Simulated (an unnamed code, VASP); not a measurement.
# InGa2N3 in VASP and in the unnamed code

```
In Ga N
1.0
     5.60084    0.00000    0.00000
    -2.80042    4.85047    0.00000
     0.00000    0.00000    2.78311
In Ga N
1 2 3
Cartesian
  0.0000 0.0000 1.3916
  2.8004 1.6168 1.3916
  0.0000 3.2336 1.3916
  -1.4002 2.4252 0.0000
  1.4002 2.4252 0.0000
  2.8004 0.0000 0.0000
```

Change from the starting cell: species swapped into the DyB2Rh3 type (P6/mmm, No. 191).

Alike in both runs: functional PBE; k mesh 6 × 6 × 6; occupations gaussian, width 0.1 eV; collinear spin.

The unnamed code relaxed the structure, and its values are those at the end. VASP's run is a single point on that final structure, the one shown.

|  | VASP | unnamed code |
| --- | --- | --- |
| version | VASP 6.6.1 | unnamed code |
| potentials or method | VASP PAW PBE potentials, release 64 (In_d, Ga_d, N) | scalar-relativistic, plane waves, PAW |
| plane-wave cutoff (eV) | 600 | 420 |
| valence electrons in the cell | 54 | 54 |

```csv
,VASP,unnamed code,unnamed code less VASP
gap on the k mesh at the Fermi level (eV),none,none,-
pressure (GPa),0.5,0.2,-0.25
net moment per atom (μB),0.25,0.25,-0.001
size of the moment on the site where the two differ most (μB),0.36,0.42,+0.059
```

Site moments also hang on the region over which each program counts them. A gap of «none» marks a metal or a gap that the smearing closes.

The k mesh is coarse, so the values compare programs but aren't converged.

Run times:

|  | VASP | unnamed code |
| --- | --- | --- |
| wall time | not given | 131 s |
| run on | 1 core | 1 thread |
| processor | virtual AMD Turin | AMD EPYC 7R43 (Zen 3) |
| launch command | `mpirun -np 1 vasp_std > vasp.out` | `dft run input.yaml --threads 1 --pin off --max-ram 2560MiB --backend cpu --events-out ev --progress --plain --runs-dir out` |

Each time is that of a single run on a host shared with other jobs, which can slow it. The unnamed code's time covers its whole relaxation, of 8 steps. The unnamed code was a development build.
